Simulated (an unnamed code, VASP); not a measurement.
## One calculation of KSiRu, two programs

```
K Si Ru
1.0
     4.55221    0.00000    0.00000
     0.00000    4.55221    0.00000
     0.00000    0.00000   28.68315
K Si Ru
1 1 1
Cartesian
  0.0000 0.0000 8.3913
  2.2761 2.2761 9.7067
  2.2761 2.2761 7.6120
```

Alike in both runs: task single point; functional PBE; k mesh 10 × 10 × 1; occupations gaussian, width 0.1 eV; no spin polarisation.

|  | VASP | unnamed code |
| --- | --- | --- |
| version | VASP 6.6.1 | unnamed code |
| potentials or method | VASP PAW PBE potentials, release 64 (K_sv, Si, Ru_sv) | scalar-relativistic, plane waves, PAW |
| plane-wave cutoff (eV) | 420 | 420 |
| valence electrons in the cell | 29 | 29 |

The unnamed code gave:

| Item | Value |
| --- | --- |
| gap on the k mesh at the Fermi level (eV) | none |
| rms of the force components (eV/Å) | 0.000 |

Q: Estimate VASP's values.

A: gap on the k mesh at the Fermi level (eV): none; rms of the force components (eV/Å): 0.013.

Atom by atom the forces differ by 0.013 eV/Å (rms over components). A gap of «none» marks a metal or a gap that the smearing closes. The functional is the same, so the differences come from potentials, cutoffs and numerics. The unnamed code's warnings: xc potential rough in thin density.

Run times:

|  | VASP | unnamed code |
| --- | --- | --- |
| wall time | not given | 125 s |
| run on | 1 core | 1 thread |
| processor | AMD EPYC 7R43 (Zen 3) | Arm Neoverse V1 |
| launch command | `mpirun -np 1 vasp_std > vasp.out` | `dft run input.yaml --threads 1 --pin off --max-ram 2048MiB --backend cpu --events-out ev --progress --plain --runs-dir out` |

Each run was timed once on a host shared with other jobs, which can slow it. A time includes anything else that the run computed. The unnamed code was a development build.
